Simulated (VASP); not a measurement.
# SrSeBr (P1) in VASP: single point with r2SCAN

Aim: the single point of SrSeBr with r2SCAN.

Everything below comes from runs of VASP 6.6.1. Logs are shortened: lines on timing, memory, paths and dates and some standing lists are left out, and cuts for length are marked.

## (1) The cell of the first run

The typed cell holds 6 atoms: a = 4.470 Å, b = 4.471 Å, c = 7.787 Å, α = 90.89°, β = 88.40°, γ = 88.22°.

## (2) Single point, r2SCAN

Contents of POSCAR:

```
SrSeBr
1.0
    4.4690951000      0.0697289900      0.0637148100
    0.0697289900      4.4706185800     -0.0359017300
    0.1074471300     -0.0605433200      7.7861533200
Sr Se Br
2 2 2
Direct
    0.2420220000      0.2748450000      0.1723090000
    0.7597940000      0.6758210000      0.8413550000
    0.7531820000      0.2419150000      0.0310010000
    0.3011660000      0.7592960000      0.0121900000
    0.2038580000      0.1395240000      0.6473180000
    0.7930220000      0.8022230000      0.3325930000
```

Contents of INCAR.step1:

```
SYSTEM = SrSeBr
  PREC = Accurate
  ENCUT = 520
  ISMEAR = -5
  SIGMA = 0.2178
  LREAL = .False.
  LASPH = .True.
  NELM = 100
  GGA = PE
  ALGO = Normal
  EDIFF = 1E-4
  LWAVE = .True.
  LCHARG = .False.
```

Contents of INCAR.step2:

```
SYSTEM = SrSeBr
  PREC = Accurate
  ENCUT = 520
  EDIFF = 1E-7
  ISMEAR = 0
  SIGMA = 0.2178
  LREAL = .False.
  LASPH = .True.
  NELM = 100
  ALGO = Normal
  ISIF = 2
  LWAVE = .False.
  LCHARG = .False.
  METAGGA = R2SCAN
  LMIXTAU = .True.
  LORBIT = 10
  ISTART = 1
```

Contents of KPOINTS:

```
Automatic mesh
0
Gamma
  4 4 3
  0 0.5 0
```

Potentials or basis: VASP PAW PBE potentials, release 64 (Sr_sv, Se, Br).

Run with:

```console
> cat potpaw_PBE.64/Sr_sv/POTCAR potpaw_PBE.64/Se/POTCAR potpaw_PBE.64/Br/POTCAR > POTCAR
> cp INCAR.step1 INCAR
> mpirun -np 1 vasp_std > vasp.out
> cp INCAR.step2 INCAR
> mpirun -np 1 vasp_std > vasp.out
```

OUTCAR:

```text
SYSTEM = SrSeBr
   PREC = Accurate
   ENCUT = 520
   EDIFF = 1E-7
   ISMEAR = 0
   LREAL = .False.
   LASPH = .True.
   NELM = 100
   ISIF = 2
   METAGGA = R2SCAN
   LORBIT = 10
   ISTART = 1

 ion  position               nearest neighbor table
   1  0.242  0.275  0.172-   3 2.48   3 2.51   4 2.53   4 2.61   6 3.20   6 3.26   6 3.47   6 3.69
                             5 3.76   2 3.84   2 3.91   2 4.27   2 4.35
   2  0.760  0.676  0.841-   4 2.43   3 2.46   4 2.83   3 2.91   5 3.27   5 3.38   5 3.57   5 3.83
                             1 3.84   6 3.87   1 3.91   1 4.27   1 4.35
   3  0.753  0.242  0.031-   2 2.46   1 2.48   1 2.51   2 2.91
   4  0.301  0.759  0.012-   2 2.43   1 2.53   1 2.61   2 2.83
   5  0.204  0.140  0.647-   2 3.27   2 3.38   2 3.57   1 3.76   2 3.83
   6  0.793  0.802  0.333-   1 3.20   1 3.26   1 3.47   1 3.69   2 3.87

  LATTYP: Found a triclinic cell.
 ALAT       =     4.4700931447
 B/A-ratio  =     2.0327411773
 C/A-ratio  =     1.0002714319
 COS(alpha) =     0.0019286715
 COS(beta)  =     0.0310734414
 COS(gamma) =     0.5158785582

  Lattice vectors:

 A1 = (  -4.4690951000,  -0.0697289900,  -0.0637148100)
 A2 = (  -4.5765422300,  -0.0091856700,  -7.8498681300)
 A3 = (  -0.0697289900,  -4.4706185800,   0.0359017300)

Analysis of symmetry for initial positions (statically):
=====================================================================
 Subroutine PRICEL returns:
 Original cell was already a primitive cell.

 Routine SETGRP: Setting up the symmetry group for a
 triclinic supercell.

 Subroutine GETGRP returns: Found  1 space group operations
 (whereof  1 operations were pure point group operations)
 out of a pool of  2 trial point group operations.

The static configuration has the point symmetry C_1 .

Analysis of symmetry for dynamics (positions and initial velocities):
=====================================================================
 Subroutine PRICEL returns:
 Original cell was already a primitive cell.

 Routine SETGRP: Setting up the symmetry group for a
 triclinic supercell.

 Subroutine GETGRP returns: Found  1 space group operations
 (whereof  1 operations were pure point group operations)
 out of a pool of  2 trial point group operations.

The dynamic configuration has the point symmetry C_1 .

 Subroutine INISYM returns: Found  1 space group operations
 (whereof  1 operations are pure point group operations),
 and found     1 'primitive' translations

----------------------------------------------------------------------------------------

                                     Primitive cell

  volume of cell :     155.4857

  direct lattice vectors                    reciprocal lattice vectors
     4.469095100  0.069728990  0.063714810     0.223858243 -0.003516582 -0.003116537
     0.069728990  4.470618580 -0.035901730    -0.003516582  0.223751903  0.001788371
     0.107447130 -0.060543320  7.786153320    -0.001848067  0.001060490  0.128466874

  length of vectors
     4.470093145  4.471306471  7.787130017     0.223907553  0.223786681  0.128484542

  position of ions in fractional coordinates (direct lattice)
     0.242022000  0.274845000  0.172309000
     0.759794000  0.675821000  0.841355000
     0.753182000  0.241915000  0.031001000
     0.301166000  0.759296000  0.012190000
     0.203858000  0.139524000  0.647318000
     0.793022000  0.802223000  0.332593000

  ion indices of the primitive-cell ions
   primitive index   ion index
                 1           1
                 2           2
                 3           3
                 4           4
                 5           5
                 6           6

----------------------------------------------------------------------------------------

 KPOINTS: Automatic mesh

Automatic generation of k-mesh.
 Grid dimensions read from file:
 generate k-points for:    4    4    3

 Generating k-lattice:

  Cartesian coordinates                     Fractional coordinates (reciprocal lattice)
     0.055964561 -0.000879146 -0.000779134     0.250000000 -0.000000000  0.000000000
    -0.000879146  0.055937976  0.000447093    -0.000000000  0.250000000  0.000000000
    -0.000616022  0.000353497  0.042822291    -0.000000000  0.000000000  0.333333333

  Length of vectors
     0.055976888  0.055946670  0.042828181

  Shift w.r.t. Gamma in fractional coordinates (k-lattice)
     0.000000000  0.500000000  0.000000000

 Subroutine IBZKPT returns following result:
 ===========================================

 Found     24 irreducible k-points:

 Following reciprocal coordinates:
            Coordinates               Weight
 -0.000000  0.125000 -0.000000      2.000000
  0.250000  0.125000  0.000000      2.000000
  0.500000  0.125000  0.000000      2.000000
 -0.250000  0.125000  0.000000      2.000000
 -0.000000  0.375000 -0.000000      2.000000
  0.250000  0.375000  0.000000      2.000000
[... 16 lines left out ...]
  0.500000 -0.125000  0.333333      2.000000
 -0.250000 -0.125000  0.333333      2.000000
   k-points           NKPTS =     24   k-points in BZ     NKDIM =     24   number of bands    NBANDS=     27
   number of dos      NEDOS =    301   number of ions     NIONS =      6
   total plane-waves  NPLWV =  77760
   dimension x,y,z NGX =    36 NGY =   36 NGZ =   60
   dimension x,y,z NGXF=    72 NGYF=   72 NGZF=  120
   ions per type =               2   2   2
   NGX,Y,Z   is equivalent  to a cutoff of  13.39, 13.39, 12.81 a.u.
   NGXF,Y,Z  is equivalent  to a cutoff of  26.78, 26.77, 25.62 a.u.
 SYSTEM =  SrSeBr
   PREC   = accura    normal or accurate (medium, high low for compatibility)
   ISTART =      1    job   : 0-new  1-cont  2-samecut
   ICHARG =      0    charge: 1-file 2-atom 10-const
   ISPIN  =      1    spin polarized calculation?
   LNONCOLLINEAR =      F non collinear calculations
   LSORBIT =      F    spin-orbit coupling
   LASPH  =      T    aspherical Exc in radial PAW
   ENCUT  =  520.0 eV  38.22 Ry    6.18 a.u.   8.31  8.31 14.48*2*pi/ulx,y,z
   NELM   =    100;   NELMIN=  2; NELMDL=  0     # of ELM steps
   EDIFF  = 0.1E-06   stopping-criterion for ELM
   LREAL  =      F    real-space projection
   EDIFFG = 0.1E-05   stopping-criterion for IOM
   NSW    =      0    number of steps for IOM
   IBRION =     -1    ionic relax: 0-MD 1-quasi-New 2-CG
   NFREE  =      0    steps in history (QN), initial steepest desc. (CG)
   ISIF   =      2    stress and relaxation
   ISYM   =      2    0-nonsym 1-usesym 2-fastsym
   POTIM  = 0.5000    time-step for ionic-motion
   TEBEG  =    0.0;   TEEND  =   0.0 temperature during run
   PSTRESS=    0.0 pullay stress
   NELECT =      46.0000    total number of electrons
   NUPDOWN=      -1.0000    fix difference up-down
   EMIN   =  10.00;   EMAX   =-10.00  energy-range for DOS
   EFERMI =   0.00;   METHOD = LEGACY
   ISMEAR =     0;   SIGMA  =   0.22  broadening in eV -4-tet -1-fermi 0-gaus
   EFERMI_NEDOS =   21; number of points for ismear=-14 and -15
   IALGO  =     38    algorithm
   IMIX   =      4    mixing-type and parameters
     AMIX     =   0.40;   BMIX     =  1.00
     AMIX_MAG =   1.60;   BMIX_MAG =  1.00
  volume/ion in A,a.u.               =      25.91       174.88
  Fermi-wavevector in a.u.,A,eV,Ry     =   1.090847  2.061403 16.190225  1.189948
  Thomas-Fermi vector in A             =   2.227080
   LORBIT       =     10    0 simple, 1 ext, 2 COOP (PROOUT), +10 PAW based schemes
   METAGGA = R2SCAN    functional components
   LHFCALC =     F    Hartree Fock is set to
   AEXX    =    0.0000 exact exchange contribution
   IVDW    =     0    specifies the selected vdW correction
   LEPSILON=     F    determine dielectric tensor
   LRPA    =     F    only Hartree local field effects (RPA)
 non-spin polarized calculation
 Gauss-broadening in eV      SIGMA  =   0.22
  energy-cutoff  :      520.00
  volume of cell :      155.49
 maximum number of plane-waves:      4206
 NGX is ok and might be reduce to    36
   NGX = 17   NGY = 17   NGZ = 29

 number of electron      45.9999999 magnetization

 Free energy of the ion-electron system (eV)
  ---------------------------------------------------
  ext. energy  EPLUGINS =         0.00000000
  ---------------------------------------------------
  free energy    TOTEN  =       -88.54536523 eV

  energy without entropy =      -88.44495093  energy(sigma->0) =      -88.49515808

 E-fermi :   2.0531     XC(G=0):  -9.6243

 val. band max:        2.0417935244   @ k =  -0.0000   0.3750  -0.0000
 cond. band min:       2.0707899352   @ k =   0.0000   0.1250   0.3333
 fundamental gap:      0.0289964108
 Fermi energy:         2.0530538275

 k-point     1 :      -0.0000    0.1250   -0.0000
  band No.  band energies     occupation
      1     -32.8726      2.00000
      2     -32.6026      2.00000
      3     -15.4977      2.00000
      4     -14.8240      2.00000
      5     -14.6351      2.00000
      6     -14.4592      2.00000
[... 19 lines left out ...]
     26       6.8976      0.00000
     27       7.2656      0.00000

 k-point     2 :       0.2500    0.1250    0.0000
  band No.  band energies     occupation
      1     -32.8673      2.00000
      2     -32.5986      2.00000
      3     -15.6385      2.00000
      4     -15.0932      2.00000
      5     -14.6037      2.00000
      6     -14.4945      2.00000
[... 652 lines left out ...]
 k-point    24 :      -0.2500   -0.1250    0.3333
  band No.  band energies     occupation
      1     -32.8672      2.00000
      2     -32.5986      2.00000
      3     -15.6410      2.00000
      4     -15.0941      2.00000
      5     -14.6006      2.00000
      6     -14.4973      2.00000
[... 19 lines left out ...]
     26       7.3424      0.00000
     27       7.6249      0.00000

------------------------ aborting loop because EDIFF is reached ----------------------------------------

  FORCE on cell =-STRESS in cart. coord.  units (eV):
  Direction    XX          YY          ZZ          XY          YZ          ZX
  --------------------------------------------------------------------------------------
  -------------------------------------------------------------------------------------
  Total       27.7321279     20.6793016     22.2798886      0.9515842     -4.8588488     -4.1033242
  in kB      285.7613030    213.0865757    229.5795703      9.8054485    -50.0672353    -42.2820517
  external PRESSURE =     242.8091497 kB  Pullay stress =       0.0000000 kB

 VOLUME and BASIS-vectors are now :
 -----------------------------------------------------------------------------
  energy-cutoff  :      520.00
  volume of cell :      155.49
      direct lattice vectors                 reciprocal lattice vectors
     4.469095100  0.069728990  0.063714810     0.223858243 -0.003516582 -0.003116537
     0.069728990  4.470618580 -0.035901730    -0.003516582  0.223751903  0.001788371
     0.107447130 -0.060543320  7.786153320    -0.001848067  0.001060490  0.128466874

 POSITION                                       TOTAL-FORCE (eV/Angst)
 -----------------------------------------------------------------------------------
      1.11930      1.23517      1.34718         0.028158     -0.482556      7.524473
      3.53312      3.02338      6.57507         3.353451      2.484820     -7.592774
      3.38624      1.13215      0.28068        -0.234251     -2.788306     -0.934675
      1.40019      3.41478      0.08684        -3.203823      0.811920     -0.114870
      0.99034      0.59878      5.04810         0.215785      0.425418     -0.091508
      3.63577      3.62159      2.61135        -0.159321     -0.451296      1.209353
 -----------------------------------------------------------------------------------
    total drift:                               -0.000101      0.000091      0.001166

  FREE ENERGIE OF THE ION-ELECTRON SYSTEM (eV)
  ---------------------------------------------------
  free  energy   TOTEN  =       -88.5453652338 eV

  energy  without entropy=      -88.4449509302  energy(sigma->0) =      -88.49515808

 total charge

# of ion       s       p       d       tot
------------------------------------------
    1        2.040   5.934   0.498   8.472
    2        2.035   5.919   0.427   8.381
    3        1.504   2.568   0.046   4.118
    4        1.500   2.570   0.041   4.111
    5        1.606   3.277   0.006   4.889
    6        1.614   3.278   0.011   4.903
--------------------------------------------------
tot         10.299  23.546   1.029  34.875
```

Run time: 4.3 min. Hardware: 1 thread of Intel Xeon Platinum 8488C (Sapphire Rapids), shared host; peak memory 0.34 GiB.

Results:

```yaml
Free_energy: -88.5454 eV
Pressure: 24.3 GPa
Largest_force: 8.664 eV/Å
Band_gap_on_the_k_mesh: zero (bands 23 and 24 overlap by 0.45 eV)
Valence_electrons_inside_the_program's_atomic_spheres: Sr 8.47, 8.38; Se 4.12, 4.11; Br 4.89, 4.90
```

Forces in eV/Å, atoms in the order of the input:
```
Sr   0.028 -0.483  7.524
Sr   3.353  2.485 -7.593
Se  -0.234 -2.788 -0.935
Se  -3.204  0.812 -0.115
Br   0.216  0.425 -0.092
Br  -0.159 -0.451  1.209
```

Caveat: the cell stands under pressure; the PAW data sets were made with another functional, which shifts forces and pressure a little; tetrahedron occupations give inexact forces and stress in metals.
